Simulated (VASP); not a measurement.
# Ga (Cmce) in VASP: single point with PBE

Aim: the single point of Ga with PBE.

All numbers are computed with VASP 6.6.1; they aren't measurements. Logs are shortened: lines on timing, memory, paths and dates and some standing lists are left out, and cuts for length are marked.

## (1) The cell of the first run

It takes space group Cmce (No. 64, orthorhombic). The conventional cell has a = 4.466 Å, b = 7.736 Å, c = 4.650 Å, α = 90.00°, β = 90.00°, γ = 90.00°. Within 3.3 Å of Ga (site symmetry m) lie 7 Ga at 2.52 to 2.77 Å.

## (2) Single point, PBE

Input file INCAR:

```
SYSTEM = Ga
ALGO = Fast
EDIFF = 1E-6
ENCUT = 520
GGA = PE
ISIF = 2
ISMEAR = 0
KPAR = 4
LASPH = .True.
LCHARG = .False.
LREAL = .False.
LWAVE = .False.
NBANDS = 90
NELM = 80
PREC = Accurate
SIGMA = 0.1
```

Input file KPOINTS:

```
k-points
0
Gamma
  6 6 8
  0 0 0
```

Input file POSCAR:

```
Ga
1.0
    7.7358807755      0.0000000000      0.0000000000
   -3.8679403878      6.6994692723      0.0000000000
    0.0000000000      0.0000000000      4.6502510340
Ga
12
Direct
    0.3225623428      0.3333333333      0.4198799002
    0.9892290095      0.6666666667      0.4198799002
    0.6558956761      0.0000000000      0.4198799002
    0.5107709905      0.3333333333      0.9198799002
    0.1774376572      0.6666666667      0.9198799002
    0.8441043239      0.0000000000      0.9198799002
    0.0107709905      0.3333333333      0.5801200998
    0.6774376572      0.6666666667      0.5801200998
    0.3441043239      0.0000000000      0.5801200998
    0.8225623428      0.3333333333      0.0801200998
    0.4892290095      0.6666666667      0.0801200998
    0.1558956761      0.0000000000      0.0801200998
```

Potentials or basis: VASP PAW PBE potentials, release 64 (Ga_d).

On the command line:

```
> cat potpaw_PBE.64/Ga_d/POTCAR > POTCAR
> mpirun -np 4 vasp_std > vasp.out
```

OUTCAR:

```text
SYSTEM = Ga
   EDIFF = 1E-6
   ENCUT = 520
   GGA = PE
   ISIF = 2
   ISMEAR = 0
   LASPH = .True.
   LREAL = .False.
   NELM = 80
   PREC = Accurate

 ion  position               nearest neighbor table
   1  0.323  0.333  0.420-   7 2.52  12 2.74  11 2.74   4 2.74   4 2.74   9 2.77   8 2.77
   2  0.989  0.667  0.420-   8 2.52  12 2.74  10 2.74   5 2.74   5 2.74   9 2.77   7 2.77
   3  0.656  0.000  0.420-   9 2.52  10 2.74  11 2.74   6 2.74   6 2.74   7 2.77   8 2.77
   4  0.511  0.333  0.920-  10 2.52   9 2.74   8 2.74   1 2.74   1 2.74  12 2.77  11 2.77
   5  0.177  0.667  0.920-  11 2.52   9 2.74   7 2.74   2 2.74   2 2.74  12 2.77  10 2.77
   6  0.844  0.000  0.920-  12 2.52   8 2.74   7 2.74   3 2.74   3 2.74  11 2.77  10 2.77
   7  0.011  0.333  0.580-   1 2.52   6 2.74   5 2.74  10 2.74  10 2.74   3 2.77   2 2.77
   8  0.677  0.667  0.580-   2 2.52   6 2.74   4 2.74  11 2.74  11 2.74   3 2.77   1 2.77
   9  0.344  0.000  0.580-   3 2.52   4 2.74   5 2.74  12 2.74  12 2.74   2 2.77   1 2.77
  10  0.823  0.333  0.080-   4 2.52   3 2.74   2 2.74   7 2.74   7 2.74   6 2.77   5 2.77
  11  0.489  0.667  0.080-   5 2.52   3 2.74   1 2.74   8 2.74   8 2.74   6 2.77   4 2.77
  12  0.156  0.000  0.080-   6 2.52   2 2.74   1 2.74   9 2.74   9 2.74   4 2.77   5 2.77

  LATTYP: Found a hexagonal cell.
 ALAT       =     7.7358807755
 C/A-ratio  =     0.6011275469

  Lattice vectors:

 A1 = (   7.7358807755,   0.0000000000,   0.0000000000)
 A2 = (  -3.8679403878,   6.6994692723,   0.0000000000)
 A3 = (   0.0000000000,   0.0000000000,   4.6502510340)

Analysis of symmetry for initial positions (statically):
=====================================================================
 Subroutine PRICEL returns following result:

  LATTYP: Found a hexagonal cell.
 ALAT       =     4.4663128490
 C/A-ratio  =     1.0411834529

  Lattice vectors:

 A1 = (  -3.8679403885,  -2.2331564245,   0.0000000000)
 A2 = (   3.8679403882,  -2.2331564239,   0.0000000000)
 A3 = (   0.0000000000,   0.0000000000,   4.6502510340)

   3 primitive cells build up your supercell.

 Routine SETGRP: Setting up the symmetry group for a
 hexagonal supercell.

 Subroutine GETGRP returns: Found  8 space group operations
 (whereof  4 operations were pure point group operations)
 out of a pool of 24 trial point group operations.

The static configuration has the point symmetry C_2h.
 The point group associated with its full space group is D_2h.

Analysis of symmetry for dynamics (positions and initial velocities):
=====================================================================
 Subroutine PRICEL returns following result:

  LATTYP: Found a hexagonal cell.
 ALAT       =     4.4663128490
 C/A-ratio  =     1.0411834529

  Lattice vectors:

 A1 = (  -3.8679403885,  -2.2331564245,   0.0000000000)
 A2 = (   3.8679403882,  -2.2331564239,   0.0000000000)
 A3 = (   0.0000000000,   0.0000000000,   4.6502510340)

   3 primitive cells build up your supercell.

 Routine SETGRP: Setting up the symmetry group for a
 hexagonal supercell.

 Subroutine GETGRP returns: Found  8 space group operations
 (whereof  4 operations were pure point group operations)
 out of a pool of 24 trial point group operations.

The dynamic configuration has the point symmetry C_2h.
 The point group associated with its full space group is D_2h.

 Subroutine INISYM returns: Found  8 space group operations
 (whereof  4 operations are pure point group operations),
 and found     3 'primitive' translations

----------------------------------------------------------------------------------------

                                     Primitive cell

  volume of cell :      80.3351

  direct lattice vectors                    reciprocal lattice vectors
    -3.867940389 -2.233156425  0.000000000    -0.129267763 -0.223898333  0.000000000
     3.867940388 -2.233156424  0.000000000     0.129267763 -0.223898333  0.000000000
     0.000000000  0.000000000  4.650251034     0.000000000  0.000000000  0.215042154

  length of vectors
     4.466312849  4.466312848  4.650251034     0.258535525  0.258535525  0.215042154

  position of ions in fractional coordinates (direct lattice)
     0.344104324  0.655895676  0.419879900
     0.155895676  0.844104324  0.919879900
     0.655895676  0.344104324  0.580120100
     0.844104324  0.155895676  0.080120100

  ion indices of the primitive-cell ions
   primitive index   ion index
                 1           1
                 2           4
                 3           7
                 4          12

----------------------------------------------------------------------------------------

 KPOINTS: k-points

Automatic generation of k-mesh.
 Grid dimensions read from file:
 generate k-points for:    6    6    8

 Generating k-lattice:

  Cartesian coordinates                     Fractional coordinates (reciprocal lattice)
     0.021544627  0.012438796  0.000000000     0.166666667  0.000000000  0.000000000
     0.000000000  0.024877593  0.000000000     0.000000000  0.166666667  0.000000000
     0.000000000  0.000000000  0.026880269     0.000000000  0.000000000  0.125000000

  Length of vectors
     0.024877593  0.024877593  0.026880269

  Shift w.r.t. Gamma in fractional coordinates (k-lattice)
     0.000000000  0.000000000  0.000000000

 Subroutine IBZKPT returns following result:
 ===========================================

 Found     65 irreducible k-points:

 Following reciprocal coordinates:
            Coordinates               Weight
  0.000000  0.000000  0.000000      1.000000
  0.166667  0.000000  0.000000      4.000000
  0.000000  0.166667  0.000000      2.000000
  0.333333  0.000000  0.000000      4.000000
  0.000000  0.333333  0.000000      2.000000
  0.500000  0.000000  0.000000      2.000000
[... 16 lines left out ...]
  0.333333  0.166667  0.125000      8.000000
 -0.166667  0.500000  0.125000      8.000000
 [... further k-points ...]
   k-points           NKPTS =     65   k-points in BZ     NKDIM =     65   number of bands    NBANDS=     90
   number of dos      NEDOS =    301   number of ions     NIONS =     12
   total plane-waves  NPLWV = 129600
   dimension x,y,z NGX =    60 NGY =   60 NGZ =   36
   dimension x,y,z NGXF=   120 NGYF=  120 NGZF=   72
   ions per type =              12
   NGX,Y,Z   is equivalent  to a cutoff of  12.89, 12.89, 12.87 a.u.
   NGXF,Y,Z  is equivalent  to a cutoff of  25.79, 25.79, 25.74 a.u.
 SYSTEM =  Ga
   PREC   = accura    normal or accurate (medium, high low for compatibility)
   ISTART =      0    job   : 0-new  1-cont  2-samecut
   ICHARG =      2    charge: 1-file 2-atom 10-const
   ISPIN  =      1    spin polarized calculation?
   LNONCOLLINEAR =      F non collinear calculations
   LSORBIT =      F    spin-orbit coupling
   LASPH  =      T    aspherical Exc in radial PAW
   ENCUT  =  520.0 eV  38.22 Ry    6.18 a.u.  14.38 14.38  8.65*2*pi/ulx,y,z
   NELM   =     80;   NELMIN=  2; NELMDL= -5     # of ELM steps
   EDIFF  = 0.1E-05   stopping-criterion for ELM
   LREAL  =      F    real-space projection
   EDIFFG = 0.1E-04   stopping-criterion for IOM
   NSW    =      0    number of steps for IOM
   IBRION =     -1    ionic relax: 0-MD 1-quasi-New 2-CG
   NFREE  =      0    steps in history (QN), initial steepest desc. (CG)
   ISIF   =      2    stress and relaxation
   ISYM   =      2    0-nonsym 1-usesym 2-fastsym
   POTIM  = 0.5000    time-step for ionic-motion
   TEBEG  =    0.0;   TEEND  =   0.0 temperature during run
   PSTRESS=    0.0 pullay stress
   NELECT =     156.0000    total number of electrons
   NUPDOWN=      -1.0000    fix difference up-down
   EMIN   =  10.00;   EMAX   =-10.00  energy-range for DOS
   EFERMI =   0.00;   METHOD = LEGACY
   ISMEAR =     0;   SIGMA  =   0.10  broadening in eV -4-tet -1-fermi 0-gaus
   EFERMI_NEDOS =   21; number of points for ismear=-14 and -15
   IALGO  =     68    algorithm
   IMIX   =      4    mixing-type and parameters
     AMIX     =   0.40;   BMIX     =  1.00
     AMIX_MAG =   1.60;   BMIX_MAG =  1.00
  volume/ion in A,a.u.               =      20.08       135.53
  Fermi-wavevector in a.u.,A,eV,Ry     =   1.416144  2.676125 27.286003  2.005465
  Thomas-Fermi vector in A             =   2.537509
   LORBIT       =      0    0 simple, 1 ext, 2 COOP (PROOUT), +10 PAW based schemes
   GGA     = PE    functional components
   LHFCALC =     F    Hartree Fock is set to
   AEXX    =    0.0000 exact exchange contribution
   IVDW    =     0    specifies the selected vdW correction
   LEPSILON=     F    determine dielectric tensor
   LRPA    =     F    only Hartree local field effects (RPA)
 non-spin polarized calculation
 RMM-DIIS sequential band-by-band and
 Gauss-broadening in eV      SIGMA  =   0.10
  energy-cutoff  :      520.00
  volume of cell :      241.01
 maximum number of plane-waves:      6522
 NGX is ok and might be reduce to    60

 number of electron     156.0000011 magnetization

 Free energy of the ion-electron system (eV)
  ---------------------------------------------------
  ext. energy  EPLUGINS =         0.00000000
  ---------------------------------------------------
  free energy    TOTEN  =       -34.85616416 eV

  energy without entropy =      -34.84581928  energy(sigma->0) =      -34.85099172

 E-fermi :   4.8713     XC(G=0): -10.5216

 val. band max:        4.8526615615   @ k =   0.0000   0.1667   0.0000
 cond. band min:       4.8749387913   @ k =  -0.1667   0.5000   0.5000
 fundamental gap:      0.0222772298
 Fermi energy:         4.8713268838

 k-point     1 :       0.0000    0.0000    0.0000
  band No.  band energies     occupation
      1     -10.3369      2.00000
      2     -10.3369      2.00000
      3     -10.3037      2.00000
      4     -10.3011      2.00000
      5     -10.3011      2.00000
      6     -10.2838      2.00000
[... 82 lines left out ...]
     89       8.0301      0.00000
     90       9.2771      0.00000

 k-point     2 :       0.1667    0.0000    0.0000
  band No.  band energies     occupation
      1     -10.3341      2.00000
      2     -10.3270      2.00000
      3     -10.3074      2.00000
      4     -10.3069      2.00000
      5     -10.2945      2.00000
      6     -10.2806      2.00000
[... 2128 lines left out ...]
     89       8.6686      0.00000
     90       9.0885      0.00000

 [... further k-points ...]
[... 5 lines left out ...]
  --------------------------------------------------------------------------------------
  -------------------------------------------------------------------------------------
  Total        1.1930604      1.9680139      0.2014041     -0.0000000      0.0000000      0.0000000
  in kB        7.9313380     13.0831456      1.3389128     -0.0000000      0.0000000      0.0000000
  external PRESSURE =       7.4511321 kB  Pullay stress =       0.0000000 kB

 VOLUME and BASIS-vectors are now :
 -----------------------------------------------------------------------------
  energy-cutoff  :      520.00
  volume of cell :      241.01
      direct lattice vectors                 reciprocal lattice vectors
     7.735880776  0.000000000  0.000000000     0.129267763  0.074632778  0.000000000
    -3.867940388  6.699469272  0.000000000     0.000000000  0.149265555  0.000000000
     0.000000000  0.000000000  4.650251034     0.000000000  0.000000000  0.215042154

 POSITION                                       TOTAL-FORCE (eV/Angst)
 -----------------------------------------------------------------------------------
      1.20599      2.23316      1.95255         0.003527      0.000000      0.004795
      5.07393      4.46631      1.95255         0.003527     -0.000000      0.004795
      5.07393      0.00000      1.95255         0.003527      0.000000      0.004795
      2.66195      2.23316      4.27767        -0.003527     -0.000000      0.004795
     -1.20599      4.46631      4.27767        -0.003527      0.000000      0.004795
      6.52989      0.00000      4.27767        -0.003527      0.000000      0.004795
     -1.20599      2.23316      2.69770        -0.003527     -0.000000     -0.004795
      2.66195      4.46631      2.69770        -0.003527      0.000000     -0.004795
      2.66195      0.00000      2.69770        -0.003527      0.000000     -0.004795
      5.07393      2.23316      0.37258         0.003527     -0.000000     -0.004795
      1.20599      4.46631      0.37258         0.003527     -0.000000     -0.004795
      1.20599      0.00000      0.37258         0.003527     -0.000000     -0.004795
 -----------------------------------------------------------------------------------
    total drift:                               -0.000000      0.000000     -0.000000

  FREE ENERGIE OF THE ION-ELECTRON SYSTEM (eV)
  ---------------------------------------------------
  free  energy   TOTEN  =       -34.8561641641 eV

  energy  without entropy=      -34.8458192774  energy(sigma->0) =      -34.85099172
```

Run time: 7.4 min. Hardware: 4 MPI ranks of Intel Xeon Platinum 8259CL at 2.50GHz (Skylake/Cascade Lake), shared host; peak memory 0.97 GiB.

Results:

```yaml
Free_energy: -34.8562 eV
Pressure: 0.7 GPa
Largest_force: 0.006 eV/Å
Band_gap_on_the_k_mesh: zero (bands 78 and 79 overlap by 1.00 eV)
```

Forces on the atoms (eV/Å):
```
Ga   0.004  0.000  0.005
Ga   0.004  0.000  0.005
Ga   0.004  0.000  0.005
Ga  -0.004  0.000  0.005
Ga  -0.004  0.000  0.005
Ga  -0.004  0.000  0.005
Ga  -0.004  0.000 -0.005
Ga  -0.004  0.000 -0.005
Ga  -0.004  0.000 -0.005
Ga   0.004  0.000 -0.005
Ga   0.004  0.000 -0.005
Ga   0.004  0.000 -0.005
```

Stress tensor (GPa, compression positive):
```
0.79 0.00 0.00
0.00 1.31 0.00
0.00 0.00 0.13
```

Levels at points of the mesh, in eV from the Fermi level:
```
           k point  band 76  band 77  band 78  band 79  band 80  band 81
(0.00, 0.00, 0.00)    -0.77    -0.37    -0.37    -0.30    -0.30     0.64
(0.50, 0.00, 0.00)    -1.49    -0.03    -0.03     0.49     0.49     0.59
(0.00, 0.50, 0.00)    -1.73    -0.26    -0.26     0.61     0.61     0.97
(0.00, 0.00, 0.50)    -0.10     0.08     0.08     0.09     0.09     1.89
(0.50, 0.00, 0.50)    -1.94    -1.54    -1.54     0.45     0.45     2.07
(0.00, 0.50, 0.50)    -1.65    -1.14    -1.14    -0.68    -0.68     2.26
```

The gap in the log of VASP goes by the Fermi energy; the results here count the filled bands.